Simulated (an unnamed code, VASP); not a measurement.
## Ir: VASP beside the unnamed code

```
CELL_PARAMETERS angstrom
0.00000 -1.90541 -1.90541
0.00000 1.90541 -1.90541
3.81081 0.00000 0.00000
ATOMIC_POSITIONS crystal
Ir 0.51008 0.48992 0.48315
Ir 0.98992 0.01008 0.01685
```

Change from the starting cell: mode 4 frozen in at -0.038 Å and mode 6 at -0.064 Å (largest displacements).

Alike in both runs: task single point; functional LDA; k mesh 16 × 16 × 12; occupations gaussian, width 0.15 eV; no spin polarisation.

|  | VASP | unnamed code |
| --- | --- | --- |
| version | VASP 6.6.1 | unnamed code |
| potentials or method | VASP PAW LDA potentials, release 64 (Ir) | scalar-relativistic, plane waves, PAW |
| plane-wave cutoff (eV) | 520 | 420 |
| valence electrons in the cell | 18 | 34 |

```csv
,VASP,unnamed code,unnamed code less VASP
gap on the k mesh at the Fermi level (eV),none,none,-
pressure (GPa),7.0,4.3,-2.68
"traceless stress, the component that is largest in VASP (GPa)",3.67,3.64,-0.032
rms of the force components (eV/Å),1.160,1.124,-0.0361
```

The unnamed code warns that its potentials were made for another functional, while VASP's fit it. LDA's correlation is that of Perdew and Zunger in VASP and of Perdew and Wang (1992) in the unnamed code. Atom by atom the forces differ by 0.036 eV/Å (rms over components). A gap of «none» marks a metal or a gap that the smearing closes. VASP's potentials hold 18 valence electrons a cell and the unnamed code's 34, so a difference there can come from the potentials and not from the codes.

Spin-orbit coupling is off throughout.

Time and hardware:

|  | VASP | unnamed code |
| --- | --- | --- |
| wall time | not given | 26 s |
| run on | 1 core | 2 threads |
| processor | Intel Xeon Platinum 8488C (Sapphire Rapids) | Arm Neoverse N1 |
| launch command | `mpirun -np 1 vasp_std > vasp.out` | `dft run input.yaml --threads 2 --pin off --max-ram 4096MiB --backend cpu --events-out ev --progress --plain --runs-dir out` |

Each time is that of a single run on a shared host, so it is rough. A time includes anything else that the run computed. The unnamed code was a development build. These times show the scale of the cost.
